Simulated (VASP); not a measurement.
Set up this calculation in VASP 6.6.1, as the native input.

```
Task                   : single point
Functional             : PBE
Potentials or basis    : VASP PAW PBE potentials, release 64 (La, H)
Cutoff                 : 520 eV
k mesh                 : 7 × 7 × 7
Occupations            : gaussian, width 0.2 eV
Spin                   : no spin polarisation
Dipole correction      : no
Further INCAR settings : ALGO = Fast; EDIFF = 1e-06; NBANDS = 13
```

The structure of LaH lies in POSCAR:

```
LaH
1.0
   -1.8640083789      1.8640083789      2.6352178042
    1.8640083789     -1.8640083789      2.6352178042
    1.8640083789      1.8640083789     -2.6352178042
La H
1 1
Direct
    0.0000000000      0.0000000000      0.0000000000
    0.5000000000      0.5000000000      0.0000000000
```

The cell was generated, and may not be a known phase.

The input as run:

INCAR

```
  PREC = Accurate
  ENCUT = 520
  EDIFF = 1E-6
  ISMEAR = 0
  SIGMA = 0.2
  LREAL = F
  LASPH = T
  NELM = 100
  ALGO = Fast
  ISIF = 2
  LWAVE = F
  LCHARG = F
  GGA = PE
  NBANDS = 13
```

KPOINTS

```
Automatic mesh
0
Gamma
  7 7 7
```

Potentials or basis: VASP PAW PBE potentials, release 64 (La, H).

Run with:

```bash
$ cat potpaw_PBE.64/La/POTCAR potpaw_PBE.64/H/POTCAR > POTCAR
$ mpirun -np 1 vasp_std > vasp.out
```

Results of the run:

```json
{"Pressure": "-0.1 GPa", "Band gap on the k mesh": "zero (bands 6 and 7 overlap by 1.30 eV)"}
```

Caveat: spin-orbit coupling is left out, which moves the levels of the heavy elements.

It took 42 s on 1 thread of Oxide Virtual Turin-like Processor, with other jobs on the host, peak memory 0.14 GiB.
